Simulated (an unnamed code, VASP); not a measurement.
**Two plane-wave programs on InSe**

POSCAR

```
InSe
1.0
    1.6423826481      0.0000000000     -4.8022569849
    0.0000000000      4.1010986990      0.0000000000
   10.9737817791      0.0000000000      1.7671992106
In Se
4 4
Direct
    0.6074354941      0.0000000000      0.3881706646
   -0.1925645059      0.5000000000      0.8881706646
   -0.2074354941      0.0000000000      0.6118293354
    0.5925645059      0.5000000000      0.1118293354
    0.8961878751      0.0000000000      0.1618440374
    0.0961878751      0.5000000000      0.6618440374
   -0.4961878751      0.0000000000      0.8381559626
    0.3038121249      0.5000000000      0.3381559626
```

The input INCAR.step1:

```
PREC = Accurate ; ENCUT = 520
ISMEAR = 0 ; SIGMA = 0.05
LREAL = False ; LASPH = True
NELM = 100 ; NBANDS = 48
GGA = PE ; ALGO = Normal
EDIFF = 1E-4 ; LWAVE = True
LCHARG = False
```

File INCAR.step2:

```
PREC = Accurate ; ENCUT = 520
EDIFF = 1E-6 ; ISMEAR = 0
SIGMA = 0.05 ; LREAL = False
LASPH = True ; NELM = 100
ALGO = Normal ; ISIF = 2
LWAVE = False ; LCHARG = False
METAGGA = R2SCAN ; LMIXTAU = True
NBANDS = 48 ; ISTART = 1
```

The input KPOINTS:

```
regular mesh
0
Gamma
  5 7 3
```

Input for the unnamed code:

```yaml
crystal:
  lattice:
    - [1.6423826481, 0.0, -4.8022569849]
    - [0.0, 4.101098699, 0.0]
    - [10.9737817791, 0.0, 1.7671992106]
  atoms:
    - { symbol: In, position: [0.6074354941, 0.0, 0.3881706646] }
    - { symbol: In, position: [-0.1925645059, 0.5, 0.8881706646] }
    - { symbol: In, position: [-0.2074354941, 0.0, 0.6118293354] }
    - { symbol: In, position: [0.5925645059, 0.5, 0.1118293354] }
    - { symbol: Se, position: [0.8961878751, 0.0, 0.1618440374] }
    - { symbol: Se, position: [0.0961878751, 0.5, 0.6618440374] }
    - { symbol: Se, position: [-0.4961878751, 0.0, 0.8381559626] }
    - { symbol: Se, position: [0.3038121249, 0.5, 0.3381559626] }
basis:
  ecutwfc: 500
kpoints:
  mp_grid: { grid: [5, 7, 3] }
hamiltonian:
  xc: r2scan
scf:
  occupations: { method: gaussian, width: 0.05 }
output:
  forces: true
  stress: true
  eigenvalues: true
```

Alike in both runs: task single point; functional r2SCAN; k mesh 5 × 7 × 3; occupations gaussian, width 0.05 eV; no spin polarisation.

|  | VASP | unnamed code |
| --- | --- | --- |
| version | VASP 6.6.1 | unnamed code |
| potentials or method | VASP PAW PBE potentials, release 64 (In_d, Se) | scalar-relativistic, plane waves, PAW |
| plane-wave cutoff (eV) | 520 | 500 |
| valence electrons in the cell | 76 | 116 |

|  | VASP | unnamed code | unnamed code less VASP |
| --- | --- | --- | --- |
| gap on the k mesh at the Fermi level (eV) | 0.27 | 0.28 | +0.011 |
| least direct gap on the mesh (eV) | 0.50 | 0.51 | +0.008 |
| pressure (GPa) | 2.3 | 2.3 | -0.03 |
| traceless stress, the component that is largest in VASP (GPa) | -2.60 | -2.58 | +0.017 |
| rms of the force components (eV/Å) | 0.698 | 0.695 | -0.0027 |

VASP's potentials were made for PBE, not for r2SCAN. Atom by atom the forces differ by 0.008 eV/Å (rms over components). The functional is the same, so the differences come from potentials, cutoffs and numerics. VASP's potentials hold 76 valence electrons a cell and the unnamed code's 116, so a difference there can come from the potentials and not from the codes.

Run times:

|  | unnamed code | VASP |
| --- | --- | --- |
| wall time | 41 s | not given |
| run on | 2 threads | 1 core |
| processor | Intel Xeon Platinum 8259CL (Skylake/Cascade Lake) | Intel Xeon 8259CL |
| launch command | `dft run input.yaml --threads 2 --pin off --max-ram 5120MiB --backend cpu --events-out ev --progress --plain --runs-dir out` | `mpirun -np 1 vasp_std > vasp.out` |

Each time is that of a single run on a host shared with other jobs, which can slow it. A time includes anything else that the run computed. The unnamed code was a development build. These times show the scale of the cost.
